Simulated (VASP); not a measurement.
Set up this calculation in VASP 6.6.1, as the native input.

* Task: single point
* Functional: PBE
* Potentials or basis: VASP PAW PBE potentials, release 64 (Mo_sv, F)
* Cutoff: 520 eV
* k mesh: 6 × 4 × 4
* Occupations: gaussian, width 0.1 eV
* Spin: collinear spin
* Starting moments: [1.0, 1.0, 0.0, 0.0] μB
* Dipole correction: no
* Further INCAR settings: ALGO = Normal; EDIFF = 1e-07; NBANDS = 33

The structure of MoF lies in POSCAR:

```
MoF
1.0
    2.5522037016      0.0000000000      0.0000000000
    0.0000000000      4.0921959047      0.0000000000
   -0.4735037276      0.0000000000      5.1649300681
Mo F
2 2
Direct
    0.8443762518      0.5000000000      0.2706187109
    0.1556237482      0.5000000000      0.7293812891
    0.1781974490      0.0000000000      0.7637478435
    0.8218025510      0.0000000000      0.2362521565
```

The input as run:

INCAR

```
SYSTEM = MoF
ALGO = Normal ; EDIFF = 1E-7
ENCUT = 520 ; GGA = PE
ISIF = 2 ; ISMEAR = 0
ISPIN = 2 ; LASPH = .True.
LCHARG = .True. ; LELF = .True.
LMAXMIX = 4 ; LORBIT = 11
LREAL = .False. ; LVHAR = .True.
LWAVE = .False. ; MAGMOM = 1 1 0 0
NBANDS = 33 ; NELM = 150
PREC = Accurate ; SIGMA = 0.1
```

KPOINTS

```
k-points
0
Gamma
  6 4 4
  0 0 0
```

Potentials or basis: VASP PAW PBE potentials, release 64 (Mo_sv, F).

Command:

```console
$ cat potpaw_PBE.64/Mo_sv/POTCAR potpaw_PBE.64/F/POTCAR > POTCAR
$ mpirun -np 1 vasp_std > vasp.out
```

It gave:

- Pressure: 0.4 GPa
- Largest force: 0.040 eV/Å
- Band gap on the k mesh: zero (filled and empty bands overlap)
- Net moment: 0.00 μB per cell
- Valence electrons inside the program's atomic spheres: Mo 12.51; F 6.10

Caveat: the k points lie up to 0.41 Å⁻¹ apart, too coarse for converged energies and pressures of a metal.

It took 58 s on 1 thread of Intel(R) Xeon(R) 6975P-C (Granite Rapids), with other jobs on the host, peak memory 0.24 GiB.
